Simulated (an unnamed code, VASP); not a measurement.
## One calculation of Al2O3, two programs

```
Al O
1.0
    -1.39957    1.86831    4.40195
     1.39957   -1.86831    4.40195
     1.39957    1.86831   -4.40195
Al O
2 3
Direct
  0.65548 0.65548 0.00000
  0.34453 0.34453 0.00000
  0.50000 0.00000 0.50000
  0.19638 0.69638 0.50000
  0.80362 0.30362 0.50000
```

Alike in both runs: task single point; functional PBE; k mesh 8 × 8 × 8; occupations gaussian, width 0.1 eV; no spin polarisation.

```csv
,VASP,unnamed code
version,VASP 6.6.1,unnamed code
potentials or method,"VASP PAW PBE potentials, release 64 (Al, O)","scalar-relativistic, plane waves, PAW"
plane-wave cutoff (eV),520,420
valence electrons in the cell,24,24
```

The unnamed code gave:

| Property | Result |
| --- | --- |
| gap on the k mesh at the Fermi level (eV) | 5.20 |
| least direct gap on the mesh (eV) | 5.20 |
| pressure (GPa) | 0.0 |
| traceless stress, the component that is largest in VASP (GPa) | 0.01 |
| rms of the force components (eV/Å) | 0.000 |

Task: Which values does VASP return?

Result: gap on the k mesh at the Fermi level (eV): 5.19; least direct gap on the mesh (eV): 5.19; pressure (GPa): -0.1; traceless stress, the component that is largest in VASP (GPa): -0.10; rms of the force components (eV/Å): 0.009.

Atom by atom the forces differ by 0.009 eV/Å (rms over components).

Time and hardware:

|  | VASP | unnamed code |
| --- | --- | --- |
| wall time | not given | 2.9 s |
| run on | 1 core | 1 thread |
| processor | Intel Xeon Platinum 8259CL (Skylake/Cascade Lake) | Arm Neoverse V2 |
| launch command | `mpirun -np 1 vasp_std > vasp.out` | `dft run input.yaml --threads 1 --pin off --max-ram 3072MiB --backend cpu --events-out ev --progress --plain --runs-dir out` |

Each time is that of a single run on a host shared with other jobs, which can slow it. A time includes anything else that the run computed. The unnamed code was a development build.
